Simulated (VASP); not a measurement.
# NaMoH6 (Fm-3m) in VASP: relaxation of cell and atoms with PBEsol

Aim: the relaxation of cell and atoms of NaMoH6 with PBEsol.

Program: VASP 6.6.1. These are calculated values, not measurements. Logs are shortened: lines on timing, memory, paths and dates and some standing lists are left out, and cuts for length are marked.

## Step 1: The cell of the first run

Symmetry: Fm-3m, No. 225, cubic system. Conventional cell: a = 7.567 Å, b = 7.567 Å, c = 7.567 Å, α = 90.00°, β = 90.00°, γ = 90.00°. Within 2.3 Å of H (site symmetry 4mm) lie 1 Mo at 1.60 Å and 1 Na at 2.18 Å and 4 H at 2.27 Å. Mo (site symmetry m-3m) has 6 H at 1.60 Å within 2.1 Å. Na (site symmetry m-3m) has 6 H at 2.18 Å within 2.9 Å.

## Step 2: Relaxation of cell and atoms, PBEsol

Contents of INCAR:

```
PREC = Accurate
ENCUT = 500
EDIFF = 1E-7
ISMEAR = 1
SIGMA = 0.0101
LREAL = False
LASPH = True
NELM = 120
ALGO = Normal
ISIF = 3
LWAVE = False
LCHARG = False
GGA = PS
IBRION = 2
NSW = 100
EDIFFG = -0.01
GGA_COMPAT = False
NELMIN = 4
```

Contents of KPOINTS:

```
Automatic mesh
0
Gamma
  6 6 6
```

Contents of POSCAR:

```
NaMoH6
1.0
    0.0000000000      3.7833864300      3.7833864300
    3.7833864300      0.0000000000      3.7833864300
    3.7833864300      3.7833864300      0.0000000000
H Mo Na
6 1 1
Direct
    0.7880000000      0.2120000000      0.2120000000
    0.2120000000      0.7880000000      0.2120000000
    0.2120000000      0.7880000000      0.7880000000
    0.7880000000      0.2120000000      0.7880000000
    0.2120000000      0.2120000000      0.7880000000
    0.7880000000      0.7880000000      0.2120000000
    0.0000000000      0.0000000000      0.0000000000
    0.5000000000      0.5000000000      0.5000000000
```

Potentials or basis: VASP PAW PBE potentials, release 64 (H, Mo_sv, Na_pv).

Launch:

```sh
cat potpaw_PBE.64/H/POTCAR potpaw_PBE.64/Mo_sv/POTCAR potpaw_PBE.64/Na_pv/POTCAR > POTCAR
mpirun -np 1 vasp_std > vasp.out
```

OUTCAR:

```text
PREC = Accurate
   ENCUT = 500
   EDIFF = 1E-7
   ISMEAR = 1
   LREAL = False
   LASPH = True
   NELM = 120
   ISIF = 3
   GGA = PS
   IBRION = 2
   NSW = 100
   EDIFFG = -0.01
   NELMIN = 4

 ion  position               nearest neighbor table
   1  0.788  0.212  0.212-   7 1.60
   2  0.212  0.788  0.212-   7 1.60
   3  0.212  0.788  0.788-   7 1.60
   4  0.788  0.212  0.788-   7 1.60
   5  0.212  0.212  0.788-   7 1.60
   6  0.788  0.788  0.212-   7 1.60
   7  0.000  0.000  0.000-   1 1.60   2 1.60   3 1.60   4 1.60   5 1.60   6 1.60
   8  0.500  0.500  0.500-

  LATTYP: Found a face centered cubic cell.
 ALAT       =     7.5667728600

  Lattice vectors:

 A1 = (   0.0000000000,   3.7833864300,   3.7833864300)
 A2 = (   3.7833864300,   0.0000000000,   3.7833864300)
 A3 = (   3.7833864300,   3.7833864300,   0.0000000000)

Analysis of symmetry for initial positions (statically):
=====================================================================
 Subroutine PRICEL returns:
 Original cell was already a primitive cell.

 Routine SETGRP: Setting up the symmetry group for a
 face centered cubic supercell.

 Subroutine GETGRP returns: Found 48 space group operations
 (whereof 48 operations were pure point group operations)
 out of a pool of 48 trial point group operations.

The static configuration has the point symmetry O_h .

Analysis of symmetry for dynamics (positions and initial velocities):
=====================================================================
 Subroutine PRICEL returns:
 Original cell was already a primitive cell.

 Routine SETGRP: Setting up the symmetry group for a
 face centered cubic supercell.

 Subroutine GETGRP returns: Found 48 space group operations
 (whereof 48 operations were pure point group operations)
 out of a pool of 48 trial point group operations.

The dynamic configuration has the point symmetry O_h .

 Subroutine INISYM returns: Found 48 space group operations
 (whereof 48 operations are pure point group operations),
 and found     1 'primitive' translations

----------------------------------------------------------------------------------------

                                     Primitive cell

  volume of cell :     108.3109

  direct lattice vectors                    reciprocal lattice vectors
     0.000000000  3.783386430  3.783386430    -0.132156736  0.132156736  0.132156736
     3.783386430  0.000000000  3.783386430     0.132156736 -0.132156736  0.132156736
     3.783386430  3.783386430  0.000000000     0.132156736  0.132156736 -0.132156736

  length of vectors
     5.350516401  5.350516401  5.350516401     0.228902181  0.228902181  0.228902181

  position of ions in fractional coordinates (direct lattice)
     0.788000000  0.212000000  0.212000000
     0.212000000  0.788000000  0.212000000
     0.212000000  0.788000000  0.788000000
     0.788000000  0.212000000  0.788000000
     0.212000000  0.212000000  0.788000000
     0.788000000  0.788000000  0.212000000
     0.000000000  0.000000000  0.000000000
     0.500000000  0.500000000  0.500000000

  ion indices of the primitive-cell ions
   primitive index   ion index
                 1           1
                 2           2
                 3           3
                 4           4
                 5           5
                 6           6
                 7           7
                 8           8

----------------------------------------------------------------------------------------

 KPOINTS: Automatic mesh

Automatic generation of k-mesh.
 Grid dimensions read from file:
 generate k-points for:    6    6    6

 Generating k-lattice:

  Cartesian coordinates                     Fractional coordinates (reciprocal lattice)
    -0.022026123  0.022026123  0.022026123     0.166666667  0.000000000  0.000000000
     0.022026123 -0.022026123  0.022026123     0.000000000  0.166666667  0.000000000
     0.022026123  0.022026123 -0.022026123     0.000000000  0.000000000  0.166666667

  Length of vectors
     0.038150363  0.038150363  0.038150363

  Shift w.r.t. Gamma in fractional coordinates (k-lattice)
     0.000000000  0.000000000  0.000000000

 Subroutine IBZKPT returns following result:
 ===========================================

 Found     16 irreducible k-points:

 Following reciprocal coordinates:
            Coordinates               Weight
  0.000000  0.000000  0.000000      1.000000
  0.166667  0.000000  0.000000      8.000000
  0.333333  0.000000  0.000000      8.000000
  0.500000  0.000000  0.000000      4.000000
  0.166667  0.166667  0.000000      6.000000
  0.333333  0.166667  0.000000     24.000000
[... 8 lines left out ...]
 -0.333333  0.333333  0.166667     24.000000
 -0.333333  0.500000  0.166667     12.000000
   k-points           NKPTS =     16   k-points in BZ     NKDIM =     16   number of bands    NBANDS=     18
   number of dos      NEDOS =    301   number of ions     NIONS =      8
   total plane-waves  NPLWV =  64000
   dimension x,y,z NGX =    40 NGY =   40 NGZ =   40
   dimension x,y,z NGXF=    80 NGYF=   80 NGZF=   80
   ions per type =               6   1   1
   NGX,Y,Z   is equivalent  to a cutoff of  12.43, 12.43, 12.43 a.u.
   NGXF,Y,Z  is equivalent  to a cutoff of  24.86, 24.86, 24.86 a.u.
 SYSTEM =  unknown system
   PREC   = accura    normal or accurate (medium, high low for compatibility)
   ISTART =      0    job   : 0-new  1-cont  2-samecut
   ICHARG =      2    charge: 1-file 2-atom 10-const
   ISPIN  =      1    spin polarized calculation?
   LNONCOLLINEAR =      F non collinear calculations
   LSORBIT =      F    spin-orbit coupling
   LASPH  =      T    aspherical Exc in radial PAW
   ENCUT  =  500.0 eV  36.75 Ry    6.06 a.u.   9.76  9.76  9.76*2*pi/ulx,y,z
   NELM   =    120;   NELMIN=  4; NELMDL= -5     # of ELM steps
   EDIFF  = 0.1E-06   stopping-criterion for ELM
   LREAL  =      F    real-space projection
   EDIFFG = -.1E-01   stopping-criterion for IOM
   NSW    =    100    number of steps for IOM
   IBRION =      2    ionic relax: 0-MD 1-quasi-New 2-CG
   NFREE  =      1    steps in history (QN), initial steepest desc. (CG)
   ISIF   =      3    stress and relaxation
   ISYM   =      2    0-nonsym 1-usesym 2-fastsym
   POTIM  = 0.5000    time-step for ionic-motion
   TEBEG  =    0.0;   TEEND  =   0.0 temperature during run
   PSTRESS=    0.0 pullay stress
   NELECT =      27.0000    total number of electrons
   NUPDOWN=      -1.0000    fix difference up-down
   EMIN   =  10.00;   EMAX   =-10.00  energy-range for DOS
   EFERMI =   0.00;   METHOD = LEGACY
   ISMEAR =     1;   SIGMA  =   0.01  broadening in eV -4-tet -1-fermi 0-gaus
   EFERMI_NEDOS =   21; number of points for ismear=-14 and -15
   IALGO  =     38    algorithm
   IMIX   =      4    mixing-type and parameters
     AMIX     =   0.40;   BMIX     =  1.00
     AMIX_MAG =   1.60;   BMIX_MAG =  1.00
  volume/ion in A,a.u.               =      13.54        91.36
  Fermi-wavevector in a.u.,A,eV,Ry     =   1.030320  1.947022 14.443386  1.061559
  Thomas-Fermi vector in A             =   2.164412
   LORBIT       =      0    0 simple, 1 ext, 2 COOP (PROOUT), +10 PAW based schemes
   GGA     = PS    functional components
   LHFCALC =     F    Hartree Fock is set to
   AEXX    =    0.0000 exact exchange contribution
   IVDW    =     0    specifies the selected vdW correction
   LEPSILON=     F    determine dielectric tensor
   LRPA    =     F    only Hartree local field effects (RPA)
 conjugate gradient relaxation of ions
 non-spin polarized calculation
 Methfessel and Paxton  Order N= 1 SIGMA  =   0.01
  energy-cutoff  :      500.00
  volume of cell :      108.31
 maximum number of plane-waves:      2778
   NGX = 19   NGY = 19   NGZ = 19

--------------------------------------- Ionic step        1  -------------------------------------------

 number of electron      26.9999991 magnetization

 Free energy of the ion-electron system (eV)
  ---------------------------------------------------
  ext. energy  EPLUGINS =         0.00000000
  ---------------------------------------------------
  free energy    TOTEN  =       -23.73965996 eV

  energy without entropy =      -23.73921312  energy(sigma->0) =      -23.73951101

------------------------ aborting loop because EDIFF is reached ----------------------------------------

  FORCE on cell =-STRESS in cart. coord.  units (eV):
  Direction    XX          YY          ZZ          XY          YZ          ZX
  --------------------------------------------------------------------------------------
  -------------------------------------------------------------------------------------
  Total        9.9582332      9.9582332      9.9582332     -0.0000000     -0.0000000      0.0000000
  in kB      147.3061138    147.3061138    147.3061138     -0.0000000     -0.0000000      0.0000000
  external PRESSURE =     147.3061138 kB  Pullay stress =       0.0000000 kB

 VOLUME and BASIS-vectors are now :
 -----------------------------------------------------------------------------
  energy-cutoff  :      500.00
  volume of cell :      108.31
      direct lattice vectors                 reciprocal lattice vectors
     0.000000000  3.783386430  3.783386430    -0.132156736  0.132156736  0.132156736
     3.783386430  0.000000000  3.783386430     0.132156736 -0.132156736  0.132156736
     3.783386430  3.783386430  0.000000000     0.132156736  0.132156736 -0.132156736
[... 253 lines left out ...]
 POSITION                                       TOTAL-FORCE (eV/Angst)
 -----------------------------------------------------------------------------------
      1.79374      3.94235      3.94235         0.017403     -0.000000      0.000000
      3.94235      1.79374      3.94235        -0.000000      0.017403      0.000000
      6.09096      3.94235      3.94235        -0.017403     -0.000000      0.000000
      3.94235      6.09096      3.94235        -0.000000     -0.017403      0.000000
      3.94235      3.94235      1.79374        -0.000000     -0.000000      0.017403
      3.94235      3.94235      6.09096        -0.000000     -0.000000     -0.017403
      0.00000      0.00000      0.00000        -0.000000     -0.000000      0.000000
      3.94235      3.94235      3.94235        -0.000000     -0.000000      0.000000
 -----------------------------------------------------------------------------------
    total drift:                               -0.000000     -0.000000      0.000000

  FREE ENERGIE OF THE ION-ELECTRON SYSTEM (eV)
  ---------------------------------------------------
  free  energy   TOTEN  =       -25.3965237328 eV

  energy  without entropy=      -25.3960610948  energy(sigma->0) =      -25.39636952

--------------------------------------- Ionic step        8  -------------------------------------------

 number of electron      27.0000009 magnetization

 Free energy of the ion-electron system (eV)
  ---------------------------------------------------
  ext. energy  EPLUGINS =         0.00000000
  ---------------------------------------------------
  free energy    TOTEN  =       -25.39656144 eV

  energy without entropy =      -25.39609501  energy(sigma->0) =      -25.39640596

 E-fermi :  -2.3454     XC(G=0):  -7.0451

 val. band max:       -2.3458731512   @ k =   0.1667   0.0000   0.0000
 cond. band min:      -2.3358455428   @ k =  -0.1667   0.1667   0.0000
 fundamental gap:      0.0100276084
 Fermi energy:        -2.3454211743

 k-point     1 :       0.0000    0.0000    0.0000
  band No.  band energies     occupation
      1     -63.7582      2.00000
      2     -37.7723      2.00000
      3     -37.7723      2.00000
      4     -37.7723      2.00000
      5     -23.8287      2.00000
      6     -23.8287      2.00000
[... 10 lines left out ...]
     17       4.1479      0.00000
     18       4.1804      0.00000
[... 335 lines left out ...]
 POSITION                                       TOTAL-FORCE (eV/Angst)
 -----------------------------------------------------------------------------------
      1.79453      3.94276      3.94276         0.006944     -0.000000     -0.000000
      3.94276      1.79453      3.94276         0.000000      0.006944     -0.000000
      6.09100      3.94276      3.94276        -0.006944     -0.000000     -0.000000
      3.94276      6.09100      3.94276         0.000000     -0.006944     -0.000000
      3.94276      3.94276      1.79453         0.000000     -0.000000      0.006944
      3.94276      3.94276      6.09100         0.000000     -0.000000     -0.006944
      0.00000      0.00000      0.00000        -0.000000      0.000000     -0.000000
      3.94276      3.94276      3.94276         0.000000     -0.000000     -0.000000
 -----------------------------------------------------------------------------------
    total drift:                                0.000000     -0.000000      0.000000

  FREE ENERGIE OF THE ION-ELECTRON SYSTEM (eV)
  ---------------------------------------------------
  free  energy   TOTEN  =       -25.3965614362 eV

  energy  without entropy=      -25.3960950131  energy(sigma->0) =      -25.39640596

 reached required accuracy - stopping structural energy minimisation
```

It used 290 s of CPU time on 1 thread of Intel(R) Xeon(R) Processor (Emerald Rapids) (shared host).

Results:

| Quantity | Value |
| --- | --- |
| Free energy | -25.3966 eV |
| Relaxed volume | 15.32 Å³/atom |
| Relaxed cell | a = 5.576 Å, b = 5.576 Å, c = 5.576 Å, α = 60.00°, β = 60.00°, γ = 60.00° |
| Space group after relaxing (to 0.1 Å) | Fm-3m (No. 225) |
| Energy gained by relaxing | 207.1 meV/atom |
| Ionic steps | 8 |
| Pressure after relaxing | 0.0 GPa |
| Largest force after relaxing | 0.007 eV/Å |
| Band gap on the k mesh | zero (an odd number of electrons rules out a gap without spin polarisation) |

Forces in eV/Å, atoms in the order of the input:
```
H    0.007  0.000  0.000
H    0.000  0.007  0.000
H   -0.007  0.000  0.000
H    0.000 -0.007  0.000
H    0.000  0.000  0.007
H    0.000  0.000 -0.007
Mo   0.000  0.000  0.000
Na   0.000  0.000  0.000
```

The path:
```
step  energy change (eV)  largest force (eV/Å)  pressure (GPa)  volume (Å³)
   1              0.0000                3.3403           14.73       108.31
   2             -1.4689                0.7868           -3.54       129.02
   3             -1.6566                0.0215           -0.19       122.97
   4             -1.6567                0.0247            0.00       122.66
   5             -1.6568                0.0237            0.04       122.57
   6             -1.6568                0.0233            0.05       122.52
   7             -1.6569                0.0174           -0.02       122.55
   8             -1.6569                0.0069           -0.02       122.58
```

Final structure:
```
H Mo Na
1.0
     0.00000    3.94276    3.94276
     3.94276    0.00000    3.94276
     3.94276    3.94276    0.00000
H Mo Na
6 1 1
Direct
  0.77243 0.22757 0.22757
  0.22757 0.77243 0.22757
  0.22757 0.77243 0.77243
  0.77243 0.22757 0.77243
  0.22757 0.22757 0.77243
  0.77243 0.77243 0.22757
  0.00000 0.00000 0.00000
  0.50000 0.50000 0.50000
```

Caveat: the PAW data sets were made with another functional, which shifts forces and pressure a little; an odd number of electrons without spin polarisation forces a metal; a magnetic or distorted state may lie lower.
